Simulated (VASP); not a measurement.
Here is a VASP 6.6.1 calculation.

INCAR

```
SYSTEM = Zn2SiN2
PREC = Accurate ; ENCUT = 600
EDIFF = 1E-7 ; ISMEAR = 0
SIGMA = 0.1 ; LREAL = .False.
LASPH = .True. ; NELM = 120
ALGO = Normal ; ISIF = 3
LWAVE = .False. ; LCHARG = .False.
GGA = PE ; IBRION = 2
NSW = 90 ; EDIFFG = -0.04
GGA_COMPAT = .False. ; NELMIN = 4
```

File KPOINTS:

```
Automatic mesh
0
Gamma
  6 6 4
  0 0 0
```

Contents of POSCAR:

```
Zn2SiN2
1.0
    4.1052108200      0.0000000000      0.0000000000
   -2.0526054100      3.5552168600      0.0000000000
    0.0000000000      0.0000000000      4.8041709500
Zn Si N
2 1 2
Direct
    0.3333333300      0.6666666700      0.5000000000
    0.6666666700      0.3333333300      0.5000000000
    0.0000000000      0.0000000000      0.5000000000
    0.3333333300      0.6666666700      0.0000000000
    0.6666666700      0.3333333300      0.0000000000
```

Potentials or basis: VASP PAW PBE potentials, release 64 (Zn, Si, N).

Run with:

```bash
$ cat potpaw_PBE.64/Zn/POTCAR potpaw_PBE.64/Si/POTCAR potpaw_PBE.64/N/POTCAR > POTCAR
$ mpirun -np 1 vasp_std > vasp.out
```

Q: What does it give for the band gap on the k mesh?

A: Zero (bands 19 and 20 overlap by 0.88 eV).

Q: Predict the space group after relaxing (to 0.1 Å).

A: P6/mmm (No. 191).

Step by step:
```tsv
step	energy change (eV)	largest force (eV/Å)	pressure (GPa)	volume (Å³)
1	0.0000	0.0000	1.98	70.12
2	-0.7357	0.0000	-3.37	71.56
3	-1.2654	0.0000	-4.56	72.37
4	-1.5977	0.0000	14.88	71.29
5	-1.7221	0.0000	-2.61	72.42
6	-1.9990	0.0000	3.20	72.06
7	-1.9903	0.0000	5.75	71.90
8	-2.0003	0.0000	4.68	71.97
9	-2.0240	0.0000	-3.59	79.25
10	-2.0552	0.0000	-0.37	75.99
11	-2.0648	0.0000	0.19	77.42
12	-2.0663	0.0000	0.02	77.05
```

Caveat: a cell axis changed by over 15 % at a fixed basis, so the end point is rough.

Cost: the PBE cell relaxation behind this (5 atoms in its input) took 16 min of wall time on one MPI rank of Intel Xeon 8259CL. The host was shared with other jobs.
